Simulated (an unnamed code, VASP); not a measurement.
## GaN in VASP and in the unnamed code

File INCAR:

```
SYSTEM = GaN
PREC     = Accurate       ! precision mode
ENCUT    = 520            ! plane-wave cutoff, eV
EDIFF    = 1E-6           ! SCF threshold, eV
ISMEAR   = 0              ! smearing method
SIGMA    = 0.05           ! smearing width, eV
LREAL    = .FALSE.        ! projectors in reciprocal space
LASPH    = .TRUE.         ! aspherical terms in the spheres
NELM     = 100            ! most SCF steps
ALGO     = Normal         ! electronic algorithm
ISIF     = 2              ! what is computed and relaxed
LWAVE    = .FALSE.        ! write WAVECAR
LCHARG   = .TRUE.         ! write CHGCAR
GGA      = CA             ! functional
LELF     = .TRUE.         ! ELF
LVHAR    = .TRUE.       
NBANDS   = 46             ! bands
```

The input KPOINTS:

```
regular mesh
0
G
  10 10 3
  0 0 0
```

File POSCAR:

```
GaN
1.0
   -3.1799996605      0.0000000000      0.0000000000
   -1.5899998302     -2.7539604900      0.0000000000
   -0.9539998981      0.0000000000     10.3320000000
Ga N
4 4
Direct
    0.0614583333      0.3333333333      0.9062500000
    0.2114583333      0.3333333333      0.4062500000
    0.6197916667      0.6666666667      0.1562500000
    0.4697916667      0.6666666667      0.6562500000
    0.3052083333      0.3333333333      0.0937500000
    0.1552083333      0.3333333333      0.5937500000
    0.5635416667      0.6666666667      0.3437500000
    0.4135416667      0.6666666667      0.8437500000
```

Input for the unnamed code:

```yaml
crystal:
  lattice:
    - [-3.1799996605, 0.0, 0.0]
    - [-1.5899998302, -2.75396049, 0.0]
    - [-0.9539998981, 0.0, 10.332]
  atoms:
    - { symbol: Ga, position: [0.0614583333, 0.3333333333, 0.90625] }
    - { symbol: Ga, position: [0.2114583333, 0.3333333333, 0.40625] }
    - { symbol: Ga, position: [0.6197916667, 0.6666666667, 0.15625] }
    - { symbol: Ga, position: [0.4697916667, 0.6666666667, 0.65625] }
    - { symbol: "N", position: [0.3052083333, 0.3333333333, 0.09375] }
    - { symbol: "N", position: [0.1552083333, 0.3333333333, 0.59375] }
    - { symbol: "N", position: [0.5635416667, 0.6666666667, 0.34375] }
    - { symbol: "N", position: [0.4135416667, 0.6666666667, 0.84375] }
basis:
  ecutwfc: 420
kpoints:
  mp_grid: { grid: [10, 10, 3] }
hamiltonian:
  xc: lda
scf:
  occupations: { method: gaussian, width: 0.05 }
output:
  forces: true
  stress: true
  eigenvalues: true
```

Alike in both runs: task single point; functional LDA; k mesh 10 × 10 × 3; occupations gaussian, width 0.05 eV; no spin polarisation.

|  | VASP | unnamed code |
| --- | --- | --- |
| version | VASP 6.6.1 | unnamed code |
| potentials or method | VASP PAW LDA potentials, release 64 (Ga_d, N), cutoff 520 eV | scalar-relativistic, plane waves, PAW |
| valence electrons in the cell | 72 | 72 |

The unnamed code gave:

```
gap on the k mesh at the Fermi level (eV)                     : 1.44
least direct gap on the mesh (eV)                             : 1.44
pressure (GPa)                                                : -5.5
traceless stress, the component that is largest in VASP (GPa) : 6.07
rms of the force components (eV/Å)                            : 0.398
```

Question: What did VASP give for the same quantities?

Answer: gap on the k mesh at the Fermi level (eV): 1.45; least direct gap on the mesh (eV): 1.45; pressure (GPa): -4.5; traceless stress, the component that is largest in VASP (GPa): 6.06; rms of the force components (eV/Å): 0.398.

LDA's correlation is that of Perdew and Zunger in VASP and of Perdew and Wang (1992) in the unnamed code. Atom by atom the forces differ by 0.008 eV/Å (rms over components).

Time and hardware:

- unnamed code: 27 s of wall time on 2 threads of an Arm Neoverse V1, started by `dft run input.yaml --threads 2 --pin off --max-ram 5120MiB --backend cpu --events-out ev --progress --plain --runs-dir out`.

Each run was timed once on a shared host, so it is rough. A run may also have computed things that aren't shown. The unnamed code was a development build.
